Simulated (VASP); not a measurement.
Write the native input for VASP 6.6.1 that does the following.

| Item | Value |
| --- | --- |
| Task | single point |
| Functional | PBEsol |
| Potentials or basis | VASP PAW PBE potentials, release 64 (Co, Al) |
| Cutoff | 520 eV |
| k mesh | 9 × 9 × 1, shifted |
| Occupations | gaussian, width 0.1 eV |
| Spin | no spin polarisation |
| Dipole correction | yes |
| Further INCAR settings | ALGO = Normal; EDIFF = 1e-06; NBANDS = 34; ISYM = 0; NELMDL = -8 |

The structure of AlCo lies in POSCAR:

```
AlCo
1.0
    3.9917387472      0.0000000000      0.0000000000
   -1.9958693736      3.4569471603      0.0000000000
    0.0000000000      0.0000000000     20.7036718183
Co Al
4 4
Direct
    0.3333333333      0.6666666667      0.3622545829
    0.0000000000      0.0000000000      0.4409662498
    0.6666666667      0.3333333333      0.5196779167
    0.3333333333      0.6666666667      0.5983895836
    0.6666666667      0.3333333333      0.4016104164
    0.3333333333      0.6666666667      0.4803220833
    0.0000000000      0.0000000000      0.5590337502
    0.6666666667      0.3333333333      0.6377454171
```

One way to write it, as run:

INCAR

```
  ALGO = Normal
  DIPOL = 0.5 0.5 0.500
  EDIFF = 1E-6
  ENCUT = 520
  GGA = PS
  GGA_COMPAT = False
  IDIPOL = 3
  ISIF = 2
  ISMEAR = 0
  ISYM = 0
  LASPH = True
  LCHARG = True
  LDIPOL = True
  LELF = True
  LREAL = False
  LVACPOTAV = True
  LVHAR = True
  LWAVE = False
  NBANDS = 34
  NELM = 120
  NELMDL = -8
  PREC = Accurate
  SIGMA = 0.1
```

KPOINTS

```
Automatic mesh
0
Gamma
  9 9 1
  0.5 0.5 0
```

Potentials or basis: VASP PAW PBE potentials, release 64 (Co, Al).

Run with:

```console
$ cat potpaw_PBE.64/Co/POTCAR potpaw_PBE.64/Al/POTCAR > POTCAR
$ mpirun -np 1 vasp_std > vasp.out
```

Results of the run:

```
Largest force          : 1.325 eV/Å
Band gap on the k mesh : zero (bands 24 and 25 overlap by 0.50 eV)
```

Caveat: the PAW data sets were made with another functional, which shifts forces and pressure a little; the run has no spin polarisation.

Run time: 82 min on 1 thread of Oxide Virtual Turin-like Processor, with other jobs on the host, peak memory 1 GiB.
